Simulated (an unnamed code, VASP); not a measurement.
## TeMo2: VASP beside the unnamed code

```xyz
6
Lattice="-2.6012 2.6012 4.4100 2.6012 -2.6012 4.4100 2.6012 2.6012 -4.4100" Properties=species:S:1:pos:R:3 pbc="T T T"
Te    0.0000    0.0000    0.0000
Te    0.0000    2.6012    2.2050
Mo    0.0000    0.0000    3.1948
Mo    0.0000    2.6012    5.3998
Mo    0.0000    2.6012   -0.9898
Mo    0.0000    0.0000    5.6253
```

Alike in both runs: functional PBE; k mesh 6 × 6 × 6; occupations gaussian, width 0.1 eV; no spin polarisation.

The unnamed code relaxed the structure, and its values are those at the end. VASP's run is a single point on that final structure, the one shown.

```csv
,VASP,unnamed code
version,VASP 6.6.1,unnamed code
potentials or method,"VASP PAW PBE potentials, release 64 (Te, Mo_sv)","scalar-relativistic, plane waves, PAW"
plane-wave cutoff (eV),520,420
valence electrons in the cell,68,88
```

```csv
,VASP,unnamed code,unnamed code less VASP
gap on the k mesh at the Fermi level (eV),none,none,-
pressure (GPa),0.3,0.1,-0.21
rms of the force components (eV/Å),0.021,0.002,-0.0192
```

A gap of «none» marks a metal or a gap that the smearing closes. VASP's potentials hold 68 valence electrons a cell and the unnamed code's 88, so a difference there can come from the potentials and not from the codes.

Spin-orbit coupling is off throughout.

Cost of the runs:

|  | VASP | unnamed code |
| --- | --- | --- |
| wall time | not given | 120 s |
| run on | 1 core | 1 thread |
| processor | Intel Xeon Platinum 8488C (Sapphire Rapids) | Intel Xeon 6975P-C (Granite Rapids) |
| launch command | `mpirun -np 1 vasp_std > vasp.out` | `dft run input.yaml --threads 1 --pin off --max-ram 2560MiB --backend cpu --events-out ev --progress --plain --runs-dir out` |

Each time is that of a single run on a host shared with other jobs, which can slow it. The unnamed code's time covers its whole relaxation, of 19 steps. The unnamed code was a development build. These times show the scale of the cost.
